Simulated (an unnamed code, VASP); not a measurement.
# TaN in VASP and in the unnamed code

```
Ta N
1.0
     1.45328   -2.51715    0.00000
     0.00000    0.00000   -2.85144
     9.06608    5.23430    0.00000
Ta N
4 4
Direct
  0.50000 0.50000 0.88166
  0.00000 0.50000 0.16031
  0.50000 0.50000 0.40076
  0.00000 0.50000 0.64121
  0.00000 0.00000 0.80151
  0.50000 0.00000 0.08017
  0.00000 0.00000 0.32061
  0.50000 0.00000 0.56106
```

Alike in both runs: task single point; functional LDA; k mesh 15 × 15 × 5; occupations gaussian, width 0.15 eV; no spin polarisation.

|  | VASP | unnamed code |
| --- | --- | --- |
| version | VASP 6.6.1 | unnamed code |
| potentials or method | VASP PAW LDA potentials, release 64 (Ta_sv_GW, N) | scalar-relativistic, plane waves, PAW |
| plane-wave cutoff (eV) | 700 | 520 |
| valence electrons in the cell | 72 | 72 |

The unnamed code gave:

- gap on the k mesh at the Fermi level (eV): none
- pressure (GPa): -8.3
- traceless stress, the component that is largest in VASP (GPa): -5.64
- rms of the force components (eV/Å): 0.778

Question: What did VASP give for the same quantities?

Answer: gap on the k mesh at the Fermi level (eV): none; pressure (GPa): -7.3; traceless stress, the component that is largest in VASP (GPa): -5.70; rms of the force components (eV/Å): 0.788.

The unnamed code warns that its potentials were made for another functional, while VASP's fit it. LDA's correlation is that of Perdew and Zunger in VASP and of Perdew and Wang (1992) in the unnamed code. Atom by atom the forces differ by 0.012 eV/Å (rms over components). A gap of «none» marks a metal or a gap that the smearing closes.

Neither program's run includes spin-orbit coupling.

How long it took:

|  | VASP | unnamed code |
| --- | --- | --- |
| wall time | not given | 88 s |
| run on | 1 core | 2 threads |
| processor | Intel Xeon 6975P-C (Granite Rapids) | Arm Neoverse N1 |
| launch command | `mpirun -np 1 vasp_std > vasp.out` | `dft run input.yaml --threads 2 --pin off --max-ram 4096MiB --backend cpu --events-out ev --progress --plain --runs-dir out` |

Each run was timed once on a shared host, so it is rough. A run may also have computed things that aren't shown. The unnamed code was a development build. These times show the scale of the cost.
